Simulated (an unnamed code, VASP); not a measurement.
**MgF2: VASP beside the unnamed code**

```
CELL_PARAMETERS angstrom
0.00000 2.46134 2.46134
2.52386 0.00000 2.46134
2.52386 2.46134 0.00000
ATOMIC_POSITIONS crystal
Mg 0.00000 0.00000 0.00000
F 0.25000 0.25000 0.25000
F 0.75000 0.75000 0.75000
```

Change from the starting cell: uniaxial_x strain +2.5%.

Alike in both runs: task single point; functional r2SCAN; k mesh 10 × 10 × 10; no spin polarisation.

|  | VASP | unnamed code |
| --- | --- | --- |
| version | VASP 6.6.1 | unnamed code |
| potentials or method | VASP PAW PBE potentials, release 64 (Mg, F) | plane waves, PAW |
| plane-wave cutoff (eV) | 520 | 500 |
| occupations | gaussian, width 0.01 eV | fixed |
| valence electrons in the cell | 16 | 24 |

|  | VASP | unnamed code | unnamed code less VASP |
| --- | --- | --- | --- |
| gap on the k mesh at the Fermi level (eV) | 7.04 | 7.09 | +0.048 |
| pressure (GPa) | -4.1 | -2.8 | +1.32 |
| traceless stress, the component that is largest in VASP (GPa) | -4.34 | -4.31 | +0.026 |

VASP's potentials were made for PBE, not for r2SCAN. VASP's potentials hold 16 valence electrons a cell and the unnamed code's 24, so a difference there can come from the potentials and not from the codes.

How long it took:

|  | VASP | unnamed code |
| --- | --- | --- |
| wall time | not given | 2.2 s |
| run on | 1 core | 4 threads |
| processor | Intel Xeon Platinum 8559C (Emerald Rapids) | Arm Neoverse V1 |
| launch command | `mpirun -np 1 vasp_std > vasp.out` | `dft run input.yaml --threads 4 --pin off --max-ram 3686MiB --backend cpu --events-out ev --progress --plain --runs-dir out` |

Each time is that of a single run on a shared host, so it is rough. A time includes anything else that the run computed. The unnamed code was a development build.
